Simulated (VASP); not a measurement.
Here is a VASP 6.6.1 calculation.

File INCAR:

```
SYSTEM = ZnO
  ALGO = Normal
  EDIFF = 1E-6
  ENCUT = 600
  GGA = PS
  GGA_COMPAT = .FALSE.
  ISIF = 2
  ISMEAR = 0
  LASPH = .TRUE.
  LCHARG = .TRUE.
  LELF = .TRUE.
  LREAL = .FALSE.
  LVHAR = .TRUE.
  LWAVE = .FALSE.
  NBANDS = 26
  NELM = 120
  PREC = Accurate
  SIGMA = 0.02
```

File KPOINTS:

```
k-points
0
G
  9 9 4
  0 0 0
```

Contents of POSCAR:

```
ZnO
1.0
    3.2179207091      0.0000000000      0.0000000000
   -1.6089603546      2.7868010815      0.0000000000
    0.0000000000      0.0000000000      5.2924157721
Zn O
2 2
Direct
    0.3333333333      0.6666666667      0.0038408972
    0.6666666667      0.3333333333      0.5038408972
    0.3333333333      0.6666666667      0.3781591028
    0.6666666667      0.3333333333      0.8781591028
```

Potentials or basis: VASP PAW PBE potentials, release 64 (Zn, O).

Run with:

```bash
$ cat potpaw_PBE.64/Zn/POTCAR potpaw_PBE.64/O/POTCAR > POTCAR
$ mpirun -np 1 vasp_std > vasp.out
```

Question: Predict the band gap on the k mesh.

Answer: 0.65 eV.

Question: Estimate the largest force.

Answer: 0.005 eV/Å.

Question: Predict the pressure.

Answer: -0.5 GPa.

Stress tensor (GPa, compression positive):
```
 0.16  0.00  0.00
 0.00  0.16  0.00
 0.00  0.00 -1.96
```

Caveat: the cell differs from its parent crystal (strained cell); semilocal functionals underestimate gaps, and a narrow one can read as zero; the PAW data sets were made with another functional, which shifts forces and pressure a little.

Cost: the PBEsol single point behind this (4 atoms in its input) took 99 s of wall time on one MPI rank of Intel Xeon 8259CL. The host was shared with other jobs, which can slow a run.
